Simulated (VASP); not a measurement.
# LaSi2B2 (P4/mbm) in VASP: notebook

LaSi2B2 is run at these levels: LDA, PBE; tasks: single point.

Program: VASP 6.6.1. These are calculated values, not measurements. Logs are shortened: lines on timing, memory, paths and dates and some standing lists are left out, and cuts for length are marked.

## (1) The cell of the first run

The structure is tetragonal, space group P4/mbm (No. 127). The conventional cell has a = 5.945 Å, b = 5.945 Å, c = 4.357 Å, α = 90.00°, β = 90.00°, γ = 90.00°. Within 4.6 Å of La (site symmetry 4/m) lie 16 B at 3.12 to 4.59 Å and 16 Si at 3.17 to 4.45 Å and 6 La at 4.20 to 4.36 Å. Si (site symmetry m2m) has 3 B at 1.69 to 1.78 Å within 2.2 Å. Within 2.2 Å of B (site symmetry m2m) lie 3 Si at 1.69 to 1.78 Å.

## (2) Single point, LDA

File INCAR:

```
SYSTEM = LaSi2B2
ALGO = Normal ; EDIFF = 1E-6
ENCUT = 500 ; GGA_COMPAT = .FALSE.
ISIF = 2 ; ISMEAR = 1
LASPH = .TRUE. ; LCHARG = .TRUE.
LELF = .TRUE. ; LMAXMIX = 6
LREAL = .FALSE. ; LVHAR = .TRUE.
LWAVE = .FALSE. ; NBANDS = 36
NELM = 200 ; PREC = Accurate
SIGMA = 0.2374
```

File KPOINTS:

```
k-points
0
G
  3 3 4
  0 0 0
```

File POSCAR:

```
LaSi2B2
1.0
    5.9453820000      0.0000000000      0.0000000000
    0.0000000000      5.9453820000      0.0000000000
    0.0000000000      0.0000000000      4.3569020000
La Si B
2 4 4
Direct
    0.0000000000      0.0000000000      0.0000000000
    0.5000000000      0.5000000000      0.0000000000
    0.3613000000      0.8613000000      0.5000000000
    0.1387000000      0.3613000000      0.5000000000
    0.6387000000      0.1387000000      0.5000000000
    0.8613000000      0.6387000000      0.5000000000
    0.1601000000      0.6601000000      0.5000000000
    0.3399000000      0.1601000000      0.5000000000
    0.8399000000      0.3399000000      0.5000000000
    0.6601000000      0.8399000000      0.5000000000
```

Potentials or basis: VASP PAW LDA potentials, release 64 (La, Si, B).

Started as:

```console
$ cat potpaw_LDA.64/La/POTCAR potpaw_LDA.64/Si/POTCAR potpaw_LDA.64/B/POTCAR > POTCAR
$ mpirun -np 1 vasp_std > vasp.out
```

OUTCAR:

```text
SYSTEM = LaSi2B2
   EDIFF = 1E-6
   ENCUT = 500
   ISIF = 2
   ISMEAR = 1
   LASPH = .TRUE.
   LREAL = .FALSE.
   NELM = 200
   PREC = Accurate

 ion  position               nearest neighbor table
   1  0.000  0.000  0.000-   3 3.17   4 3.17   5 3.17   6 3.17   3 3.17   4 3.17   5 3.17   6 3.17

   2  0.500  0.500  0.000-   3 3.17   4 3.17   5 3.17   6 3.17   3 3.17   4 3.17   5 3.17   6 3.17

   3  0.361  0.861  0.500-   7 1.69   8 1.78  10 1.78   5 2.33   1 3.17   2 3.17   1 3.17   2 3.17
[... 7 lines left out ...]
   7  0.160  0.660  0.500-   3 1.69   4 1.78   6 1.78
   8  0.340  0.160  0.500-   4 1.69   3 1.78   5 1.78
   9  0.840  0.340  0.500-   5 1.69   4 1.78   6 1.78
  10  0.660  0.840  0.500-   6 1.69   5 1.78   3 1.78

  LATTYP: Found a simple tetragonal cell.
 ALAT       =     5.9453820000
 C/A-ratio  =     0.7328212048

  Lattice vectors:

 A1 = (   5.9453820000,   0.0000000000,   0.0000000000)
 A2 = (   0.0000000000,   5.9453820000,   0.0000000000)
 A3 = (   0.0000000000,   0.0000000000,   4.3569020000)

Analysis of symmetry for initial positions (statically):
=====================================================================
 Subroutine PRICEL returns:
 Original cell was already a primitive cell.

 Routine SETGRP: Setting up the symmetry group for a
 simple tetragonal supercell.

 Subroutine GETGRP returns: Found 16 space group operations
 (whereof  8 operations were pure point group operations)
 out of a pool of 16 trial point group operations.

The static configuration has the point symmetry C_4h.
 The point group associated with its full space group is D_4h.

Analysis of symmetry for dynamics (positions and initial velocities):
=====================================================================
 Subroutine PRICEL returns:
 Original cell was already a primitive cell.

 Routine SETGRP: Setting up the symmetry group for a
 simple tetragonal supercell.

 Subroutine GETGRP returns: Found 16 space group operations
 (whereof  8 operations were pure point group operations)
 out of a pool of 16 trial point group operations.

The dynamic configuration has the point symmetry C_4h.
 The point group associated with its full space group is D_4h.

 Subroutine INISYM returns: Found 16 space group operations
 (whereof  8 operations are pure point group operations),
 and found     1 'primitive' translations

----------------------------------------------------------------------------------------

                                     Primitive cell
[... 101 lines left out ...]
   PSTRESS=    0.0 pullay stress
   NELECT =      50.0000    total number of electrons
   NUPDOWN=      -1.0000    fix difference up-down
   EMIN   =  10.00;   EMAX   =-10.00  energy-range for DOS
   EFERMI =   0.00;   METHOD = LEGACY
   ISMEAR =     1;   SIGMA  =   0.24  broadening in eV -4-tet -1-fermi 0-gaus
   EFERMI_NEDOS =   21; number of points for ismear=-14 and -15
   IALGO  =     38    algorithm
   IMIX   =      4    mixing-type and parameters
     AMIX     =   0.40;   BMIX     =  1.00
     AMIX_MAG =   1.60;   BMIX_MAG =  1.00
  volume/ion in A,a.u.               =      15.40       103.93
  Fermi-wavevector in a.u.,A,eV,Ry     =   1.125172  2.126267 17.225151  1.266013
  Thomas-Fermi vector in A             =   2.261848
   LORBIT       =      0    0 simple, 1 ext, 2 COOP (PROOUT), +10 PAW based schemes
   GGA     = CA    functional components
   LHFCALC =     F    Hartree Fock is set to
   AEXX    =    0.0000 exact exchange contribution
   IVDW    =     0    specifies the selected vdW correction
   LEPSILON=     F    determine dielectric tensor
   LRPA    =     F    only Hartree local field effects (RPA)
 non-spin polarized calculation
 Methfessel and Paxton  Order N= 1 SIGMA  =   0.24
  energy-cutoff  :      500.00
  volume of cell :      154.01
 maximum number of plane-waves:      3928
 NGX is ok and might be reduce to    48

 number of electron      50.0000000 magnetization

 Free energy of the ion-electron system (eV)
  ---------------------------------------------------
  ext. energy  EPLUGINS =         0.00000000
  ---------------------------------------------------
  free energy    TOTEN  =       -61.52889356 eV

  energy without entropy =      -61.52983686  energy(sigma->0) =      -61.52920799

 E-fermi :   8.1048     XC(G=0): -10.6244

 val. band max:        7.9907104518   @ k =   0.3333   0.3333   0.2500
 cond. band min:       8.2076844083   @ k =   0.0000   0.0000   0.0000
 fundamental gap:      0.2169739564
 Fermi energy:         8.1047526292

 k-point     1 :       0.0000    0.0000    0.0000
  band No.  band energies     occupation
      1     -24.3983      2.00000
      2     -24.3603      2.00000
      3      -8.4327      2.00000
      4      -8.4327      2.00000
      5      -8.2483      2.00000
      6      -8.1377      2.00000
[... 340 lines left out ...]
     35      10.1547     -0.00000
     36      10.1687     -0.00000

------------------------ aborting loop because EDIFF is reached ----------------------------------------

  FORCE on cell =-STRESS in cart. coord.  units (eV):
  Direction    XX          YY          ZZ          XY          YZ          ZX
  --------------------------------------------------------------------------------------
  -------------------------------------------------------------------------------------
  Total       48.6969536     48.6969536    -10.5807665      0.0000000      0.0000000      0.0000000
  in kB      506.6115148    506.6115148   -110.0754303      0.0000000      0.0000000      0.0000000
  external PRESSURE =     301.0491998 kB  Pullay stress =       0.0000000 kB

 VOLUME and BASIS-vectors are now :
 -----------------------------------------------------------------------------
  energy-cutoff  :      500.00
  volume of cell :      154.01
      direct lattice vectors                 reciprocal lattice vectors
     5.945382000  0.000000000  0.000000000     0.168197771  0.000000000  0.000000000
     0.000000000  5.945382000  0.000000000     0.000000000  0.168197771  0.000000000
     0.000000000  0.000000000  4.356902000     0.000000000  0.000000000  0.229520884

 POSITION                                       TOTAL-FORCE (eV/Angst)
 -----------------------------------------------------------------------------------
      0.00000      0.00000      0.00000         0.000000      0.000000      0.000000
      2.97269      2.97269      0.00000         0.000000      0.000000      0.000000
      2.14807      5.12076      2.17845         0.380051      0.380051      0.000000
      0.82462      2.14807      2.17845        -0.380051      0.380051     -0.000000
      3.79732      0.82462      2.17845        -0.380051     -0.380051      0.000000
      5.12076      3.79732      2.17845         0.380051     -0.380051      0.000000
      0.95186      3.92455      2.17845         0.500867      0.500867      0.000000
      2.02084      0.95186      2.17845        -0.500867      0.500867     -0.000000
      4.99353      2.02084      2.17845        -0.500867     -0.500867     -0.000000
      3.92455      4.99353      2.17845         0.500867     -0.500867      0.000000
 -----------------------------------------------------------------------------------
    total drift:                                0.000000     -0.000000     -0.000000

  FREE ENERGIE OF THE ION-ELECTRON SYSTEM (eV)
  ---------------------------------------------------
  free  energy   TOTEN  =       -61.5288935566 eV

  energy  without entropy=      -61.5298368625  energy(sigma->0) =      -61.52920799
```

Run time: 82 s. Hardware: 1 thread of Intel Xeon 8481C, shared host; peak memory 0.23 GiB.

What came out:

| Property | Result |
| --- | --- |
| Free energy | -61.5289 eV |
| Pressure | 30.1 GPa |
| Largest force | 0.708 eV/Å |
| Band gap on the k mesh | 0.22 eV (least direct gap 0.51 eV) |

Forces in eV/Å, atoms in the order of the input:
```
La   0.000  0.000  0.000
La   0.000  0.000  0.000
Si   0.380  0.380  0.000
Si  -0.380  0.380  0.000
Si  -0.380 -0.380  0.000
Si   0.380 -0.380  0.000
B    0.501  0.501  0.000
B   -0.501  0.501  0.000
B   -0.501 -0.501  0.000
B    0.501 -0.501  0.000
```

Caveat: the stress differs along the axes, from -11 to 51 GPa; spin-orbit coupling is left out, which moves the levels of the heavy elements. A k mesh can miss the band edges.

## (3) Single point, PBE

File INCAR:

```
PREC     = Accurate       # precision mode
ENCUT    = 500            # plane-wave cutoff, eV
EDIFF    = 1E-6           # SCF threshold, eV
ISMEAR   = 1              # smearing method
SIGMA    = 0.2374         # smearing width, eV
LREAL    = F              # projectors in reciprocal space
LASPH    = T              # aspherical terms in the spheres
NELM     = 200            # most SCF steps
ALGO     = Normal         # electronic algorithm
ISIF     = 2              # what is computed and relaxed
LWAVE    = F              # write WAVECAR
LCHARG   = F              # write CHGCAR
GGA      = PE             # functional
NBANDS   = 36             # bands
GGA_COMPAT= F            
LMAXMIX  = 6              # l up to which the mixer works
```

File KPOINTS:

```
Automatic mesh
0
Gamma
  6 6 6
```

File POSCAR:

```
LaSi2B2
1.0
    5.9453820000      0.0000000000      0.0000000000
    0.0000000000      5.9453820000      0.0000000000
    0.0000000000      0.0000000000      4.3569020000
La Si B
2 4 4
Direct
    0.0000000000      0.0000000000      0.0000000000
    0.5000000000      0.5000000000      0.0000000000
    0.3663671370      0.8663671370      0.5000000000
    0.1336328630      0.3663671370      0.5000000000
    0.6336328630      0.1336328630      0.5000000000
    0.8663671370      0.6336328630      0.5000000000
    0.1652609096      0.6652609096      0.5000000000
    0.3347390904      0.1652609096      0.5000000000
    0.8347390904      0.3347390904      0.5000000000
    0.6652609096      0.8347390904      0.5000000000
```

Potentials or basis: VASP PAW PBE potentials, release 64 (La, Si, B).

Started as:

```console
$ cat potpaw_PBE.64/La/POTCAR potpaw_PBE.64/Si/POTCAR potpaw_PBE.64/B/POTCAR > POTCAR
$ mpirun -np 1 vasp_std > vasp.out
```

OUTCAR:

```text
PREC = Accurate
   ENCUT = 500
   EDIFF = 1E-6
   ISMEAR = 1
   LREAL = F
   LASPH = T
   NELM = 200
   ISIF = 2
   GGA = PE

 ion  position               nearest neighbor table
   1  0.000  0.000  0.000-   3 3.18   4 3.18   5 3.18   6 3.18   3 3.18   4 3.18   5 3.18   6 3.18

   2  0.500  0.500  0.000-   3 3.18   4 3.18   5 3.18   6 3.18   3 3.18   4 3.18   5 3.18   6 3.18

   3  0.366  0.866  0.500-   7 1.69   8 1.79  10 1.79   5 2.25   1 3.18   2 3.18   1 3.18   2 3.18
[... 7 lines left out ...]
   7  0.165  0.665  0.500-   3 1.69   4 1.79   6 1.79
   8  0.335  0.165  0.500-   4 1.69   3 1.79   5 1.79
   9  0.835  0.335  0.500-   5 1.69   4 1.79   6 1.79
  10  0.665  0.835  0.500-   6 1.69   5 1.79   3 1.79

  LATTYP: Found a simple tetragonal cell.
 ALAT       =     5.9453820000
 C/A-ratio  =     0.7328212048

  Lattice vectors:

 A1 = (   5.9453820000,   0.0000000000,   0.0000000000)
 A2 = (   0.0000000000,   5.9453820000,   0.0000000000)
 A3 = (   0.0000000000,   0.0000000000,   4.3569020000)

Analysis of symmetry for initial positions (statically):
=====================================================================
[... 196 lines left out ...]
 Fermi energy:         8.3493671511

 k-point     1 :       0.0000    0.0000    0.0000
  band No.  band energies     occupation
      1     -24.4133      2.00000
      2     -24.3763      2.00000
      3      -8.4063      2.00000
      4      -8.4063      2.00000
      5      -8.1969      2.00000
      6      -8.0881      2.00000
[... 925 lines left out ...]
     35      10.4553     -0.00000
     36      10.4565     -0.00000

 [... further k-points ...]
[... 5 lines left out ...]
  --------------------------------------------------------------------------------------
  -------------------------------------------------------------------------------------
  Total       54.2089863     54.2089863     -6.5059893      0.0000000      0.0000000      0.0000000
  in kB      563.9551264    563.9551264    -67.6840920      0.0000000      0.0000000      0.0000000
  external PRESSURE =     353.4087203 kB  Pullay stress =       0.0000000 kB

 VOLUME and BASIS-vectors are now :
 -----------------------------------------------------------------------------
  energy-cutoff  :      500.00
  volume of cell :      154.01
      direct lattice vectors                 reciprocal lattice vectors
     5.945382000  0.000000000  0.000000000     0.168197771  0.000000000  0.000000000
     0.000000000  5.945382000  0.000000000     0.000000000  0.168197771  0.000000000
     0.000000000  0.000000000  4.356902000     0.000000000  0.000000000  0.229520884

 POSITION                                       TOTAL-FORCE (eV/Angst)
 -----------------------------------------------------------------------------------
      0.00000      0.00000      0.00000         0.000000     -0.000000      0.000000
      2.97269      2.97269      0.00000         0.000000     -0.000000      0.000000
      2.17819      5.15088      2.17845         0.008812      0.008812     -0.000000
      0.79450      2.17819      2.17845        -0.008812      0.008812     -0.000000
      3.76719      0.79450      2.17845        -0.008812     -0.008812      0.000000
      5.15088      3.76719      2.17845         0.008812     -0.008812      0.000000
      0.98254      3.95523      2.17845         0.002048      0.002048      0.000000
      1.99015      0.98254      2.17845        -0.002048      0.002048     -0.000000
      4.96284      1.99015      2.17845        -0.002048     -0.002048      0.000000
      3.95523      4.96284      2.17845         0.002048     -0.002048      0.000000
 -----------------------------------------------------------------------------------
    total drift:                                0.000000      0.000000     -0.000000

  FREE ENERGIE OF THE ION-ELECTRON SYSTEM (eV)
  ---------------------------------------------------
  free  energy   TOTEN  =       -54.3197465860 eV

  energy  without entropy=      -54.3272589103  energy(sigma->0) =      -54.32225069
```

stdout:

```text
POSCAR found type information on POSCAR LaSiB
 POSCAR found :  3 types and      10 ions
 scaLAPACK will be used
 LDA part: xc-table for (Slater+PW92), standard interpolation
 POSCAR, INCAR and KPOINTS ok, starting setup
 FFT: planning ... GRIDC
 FFT: planning ... GRID_SOFT
 FFT: planning ... GRID
 WAVECAR not read
 entering main loop
```

It took 5.8 min on 1 thread of AMD EPYC 7R13 (Zen 3), shared host; peak memory 0.35 GiB.

Results:

| Quantity | Value |
| --- | --- |
| Free energy | -54.3197 eV |
| Pressure | 35.3 GPa |
| Largest force | 0.012 eV/Å |
| Band gap on the k mesh | zero (bands 25 and 26 overlap by 1.53 eV) |

Forces in eV/Å, atoms in the order of the input:
```
La   0.000  0.000  0.000
La   0.000  0.000  0.000
Si   0.009  0.009  0.000
Si  -0.009  0.009  0.000
Si  -0.009 -0.009  0.000
Si   0.009 -0.009  0.000
B    0.002  0.002  0.000
B   -0.002  0.002  0.000
B   -0.002 -0.002  0.000
B    0.002 -0.002  0.000
```

Stress tensor (GPa, compression positive):
```
56.40  0.00  0.00
 0.00 56.40  0.00
 0.00  0.00 -6.77
```

Caveat: the stress differs along the axes, from -7 to 56 GPa; spin-orbit coupling is left out, which moves the levels of the heavy elements.
